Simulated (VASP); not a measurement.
BiSCl, a slab with vacuum:

```
Bi S Cl
1.0
     4.03776    0.00000    0.00000
    -2.01888    3.49680    0.00000
     0.00000    0.00000   29.82202
Bi S Cl
1 1 1
Cartesian
  0.0000 0.0000 9.1142
  0.0000 2.3312 10.5282
  2.0189 1.1656 7.3576
```

Base run:

| Property | Result |
| --- | --- |
| Program | VASP 6.6.1 |
| Functional | PBEsol |
| Potentials or basis | VASP PAW PBE potentials, release 64 (Bi_d, S, Cl) |
| Cutoff | 400 eV |
| k mesh | 6 × 6 × 1 |
| Occupations | gaussian, width 0.01 eV |
| Spin | no spin polarisation |

Its results: band gap on the k mesh 1.75 eV (least direct gap 2.05 eV); largest force 0.145 eV/Å.

**Question.** The run is repeated on the same cell with these changes: k mesh from 6 × 6 × 1 to 4 × 4 × 1. What comes out?

**Answer.** Band gap on the k mesh 1.89 eV (least direct gap 2.04 eV); largest force 0.116 eV/Å.

Caveats: some runs use coarse meshes; the PAW data sets were made with another functional, which shifts forces and pressure a little; spin-orbit coupling is left out, which moves the levels of the heavy elements.

A k mesh can miss the band edges.

Cost: of two timed runs behind this (PBEsol single point; inputs of 3 atoms), the shorter took 99 s of wall time and the longer 2.7 min, on one MPI rank of Intel Xeon 8259CL. Launch command: `mpirun -np 1 vasp_std > vasp.out`. The hosts were shared with other jobs.
